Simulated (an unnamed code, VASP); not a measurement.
**Co3Si: VASP beside the unnamed code**

Contents of INCAR:

```
PREC = Accurate
ENCUT = 520
EDIFF = 1E-6
ISMEAR = 0
SIGMA = 0.15
LREAL = F
LASPH = T
NELM = 80
ALGO = Fast
ISIF = 2
LWAVE = F
LCHARG = F
GGA = PS
NBANDS = 41
```

The input KPOINTS:

```
Automatic mesh
0
Gamma
  12 12 10
```

The input POSCAR:

```
Co3Si
1.0
    4.8891302239      0.0000000000      0.0000000000
   -2.4445651119      4.2341109763      0.0000000000
    0.0000000000      0.0000000000      3.9040737741
Co Si
6 2
Direct
    0.1664189026      0.3328378052      0.7500000000
    0.6671621948      0.8335810974      0.7500000000
    0.1664189026      0.8335810974      0.7500000000
    0.8335810974      0.6671621948      0.2500000000
    0.3328378052      0.1664189026      0.2500000000
    0.8335810974      0.1664189026      0.2500000000
    0.6666666667      0.3333333333      0.7692107025
    0.3333333333      0.6666666667      0.2692107025
```

Input for the unnamed code:

```yaml
crystal:
  lattice:
    - [4.8891302239, 0.0, 0.0]
    - [-2.4445651119, 4.2341109763, 0.0]
    - [0.0, 0.0, 3.9040737741]
  atoms:
    - { symbol: Co, position: [0.1664189026, 0.3328378052, 0.75] }
    - { symbol: Co, position: [0.6671621948, 0.8335810974, 0.75] }
    - { symbol: Co, position: [0.1664189026, 0.8335810974, 0.75] }
    - { symbol: Co, position: [0.8335810974, 0.6671621948, 0.25] }
    - { symbol: Co, position: [0.3328378052, 0.1664189026, 0.25] }
    - { symbol: Co, position: [0.8335810974, 0.1664189026, 0.25] }
    - { symbol: Si, position: [0.6666666667, 0.3333333333, 0.7692107025] }
    - { symbol: Si, position: [0.3333333333, 0.6666666667, 0.2692107025] }
basis:
  ecutwfc: 420
kpoints:
  mp_grid: { grid: [12, 12, 10] }
hamiltonian:
  xc: pbesol
scf:
  occupations: { method: gaussian, width: 0.15 }
output:
  forces: true
  stress: true
  eigenvalues: true
```

Change from the starting cell: all Si atoms moved +0.075 Å, as atom 7 along Cartesian [0 0 1].

Alike in both runs: task single point; functional PBEsol; k mesh 12 × 12 × 10; occupations gaussian, width 0.15 eV; no spin polarisation.

|  | VASP | unnamed code |
| --- | --- | --- |
| version | VASP 6.6.1 | unnamed code |
| potentials or method | VASP PAW PBE potentials, release 64 (Co, Si) | scalar-relativistic, plane waves, PAW |
| plane-wave cutoff (eV) | 520 | 420 |
| valence electrons in the cell | 62 | 110 |

|  | VASP | unnamed code | unnamed code less VASP |
| --- | --- | --- | --- |
| gap on the k mesh at the Fermi level (eV) | none | none | - |
| pressure (GPa) | 0.2 | 0.5 | +0.25 |
| traceless stress, the component that is largest in VASP (GPa) | 0.32 | 0.34 | +0.026 |
| rms of the force components (eV/Å) | 0.278 | 0.273 | -0.0051 |

VASP's potentials were made for PBE, not for PBEsol. Atom by atom the forces differ by 0.015 eV/Å (rms over components). A gap of «none» marks a metal or a gap that the smearing closes. VASP's potentials hold 62 valence electrons a cell and the unnamed code's 110, so a difference there can come from the potentials and not from the codes.

Time and hardware:

- unnamed code: 8.3 s of wall time on 2 threads of an AMD EPYC 9R45 (Zen 5), started by `dft run input.yaml --threads 2 --pin off --max-ram 5120MiB --backend cpu --events-out ev --progress --plain --runs-dir out`.

Each time is that of a single run on a shared host, so it is rough. A run may also have computed things that aren't shown. The unnamed code was a development build. These times show the scale of the cost.
